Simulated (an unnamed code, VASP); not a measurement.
# PbO in VASP and in the unnamed code

Contents of INCAR:

```
PREC = Accurate ; ENCUT = 600
EDIFF = 1E-6 ; ISMEAR = 0
SIGMA = 0.02 ; LREAL = F
LASPH = T ; NELM = 80
ALGO = Normal ; ISIF = 3
LWAVE = F ; LCHARG = F
GGA = PS ; IBRION = 2
NSW = 80 ; EDIFFG = -0.01
```

Contents of KPOINTS:

```
Automatic mesh
0
Gamma
  12 12 12
```

Contents of POSCAR:

```
PbO
1.0
    1.8305619088      1.0568754108      2.9887102849
   -1.8305619088      1.0568754108      2.9887102849
    0.0000000000     -2.1137508216      2.9887102849
Pb O
1 1
Direct
    0.0000000000      0.0000000000      0.0000000000
    0.5000000000      0.5000000000      0.5000000000
```

Input for the unnamed code:

```yaml
crystal:
  lattice:
    - [1.8305619088, 1.0568754108, 2.9887102849]
    - [-1.8305619088, 1.0568754108, 2.9887102849]
    - [0.0, -2.1137508216, 2.9887102849]
  atoms:
    - { symbol: Pb, position: [0.0, 0.0, 0.0] }
    - { symbol: O, position: [0.5, 0.5, 0.5] }
basis:
  ecutwfc: 420
kpoints:
  mp_grid: { grid: [12, 12, 12] }
hamiltonian:
  xc: pbesol
scf:
  occupations: { method: gaussian, width: 0.02 }
output:
  forces: true
  stress: true
  eigenvalues: true
  write_density: true
  write_potential: true
  elf: true
  volumetric_format: npy
relax:
  adjacent_minimum: "off"
  f_tol: 0.01
  max_steps: 60
  cell: { stress_tol: 0.1 }
```

Alike in both runs: task relaxation of cell and atoms; functional PBEsol; k mesh 12 × 12 × 12; occupations gaussian, width 0.02 eV; no spin polarisation.

|  | VASP | unnamed code |
| --- | --- | --- |
| version | VASP 6.6.1 | unnamed code |
| potentials or method | VASP PAW PBE potentials, release 64 (Pb_d, O) | scalar-relativistic, plane waves, PAW |
| plane-wave cutoff (eV) | 600 | 420 |
| valence electrons in the cell | 20 | 20 |

```tsv
	VASP	unnamed code	unnamed code less VASP
gap on the k mesh at the Fermi level, each at its own relaxed structure (eV)	0.53	0.53	0.000
relaxed volume (Å³/atom)	17.35	17.35	0.000
relaxed length of the cell vector where the two differ most in proportion (Å)	3.661	3.661	0.0000
```

VASP's potentials were made for PBE, not for PBEsol.

Spin-orbit coupling is off throughout. Noted on VASP's run: the relaxation stopped at its first step, so nothing moved.

Time and hardware:

- unnamed code: 8.3 s of wall time on 1 thread of an Intel Xeon Platinum 8488C (Sapphire Rapids), started by `dft run input.yaml --threads 1 --pin off --max-ram 2560MiB --backend cpu --events-out ev --progress --plain --runs-dir out`.

Each time is that of a single run on a shared host, so it is rough. The unnamed code's time covers its whole relaxation, of 2 steps. The unnamed code was a development build.
